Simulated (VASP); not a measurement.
**SnGe2N2: single point with PBE**

The system is SnGe2N2.

```
Sn Ge N
1.0
     2.72840   -1.55461    0.00000
     2.72840    1.55461    0.00000
    -0.37715    0.00000    8.79214
Sn Ge N
1 2 2
Direct
  0.00000 0.00000 0.50000
  0.19230 0.19230 0.13556
  0.80770 0.80770 0.86444
  0.47136 0.47136 0.76718
  0.52864 0.52864 0.23282
```

The cell was generated, and may not be a known phase.

```
Program                : VASP 6.6.1
Task                   : single point
Functional             : PBE
Potentials or basis    : VASP PAW PBE potentials, release 64 (Sn_d, Ge_d, N)
Cutoff                 : 600 eV
k mesh                 : 6 × 6 × 2
Occupations            : gaussian, width 0.1 eV
Spin                   : no spin polarisation
Dipole correction      : no
Further INCAR settings : ALGO = Normal; EDIFF = 1e-06; NBANDS = 34
```

* Pressure: -1.0 GPa
* Largest force: 0.192 eV/Å
* Band gap on the k mesh: zero (bands 26 and 27 overlap by 2.89 eV)

Forces on the atoms (eV/Å):
```
Sn   0.000  0.000  0.000
Ge   0.082  0.000 -0.173
Ge  -0.082  0.000  0.173
N    0.034  0.000  0.170
N   -0.034  0.000 -0.170
```

Stress tensor (GPa, compression positive):
```
-1.54  0.00  0.55
 0.00 -3.18  0.00
 0.55  0.00  1.87
```

Levels at points of the mesh, in eV from the Fermi level:
| k point | band 24 | band 25 | band 26 | band 27 | band 28 | band 29 |
| --- | --- | --- | --- | --- | --- | --- |
| (0.00, 0.00, 0.00) | -2.30 | -1.03 | -0.72 | 2.27 | 3.58 | 5.93 |
| (0.50, 0.00, 0.00) | -3.47 | -2.96 | -2.11 | -0.23 | 2.01 | 2.21 |
| (0.50, 0.50, 0.00) | -3.60 | -3.47 | -2.32 | 0.61 | 1.76 | 2.61 |
| (0.00, 0.00, 0.50) | -2.33 | -2.32 | 0.83 | 1.81 | 3.62 | 5.89 |
| (0.50, 0.00, 0.50) | -3.72 | -3.03 | -1.55 | -0.47 | 2.26 | 3.37 |
| (0.50, 0.50, 0.50) | -3.50 | -3.39 | -1.81 | -0.71 | 2.92 | 3.39 |

It took 70 s on 1 thread of Intel Xeon 8481C, with other jobs on the host, peak memory 0.26 GiB.

Caveat: the k points lie up to 0.39 Å⁻¹ apart, too coarse for converged energies and pressures of a metal; spin-orbit coupling is left out, which moves the levels of the heavy elements.
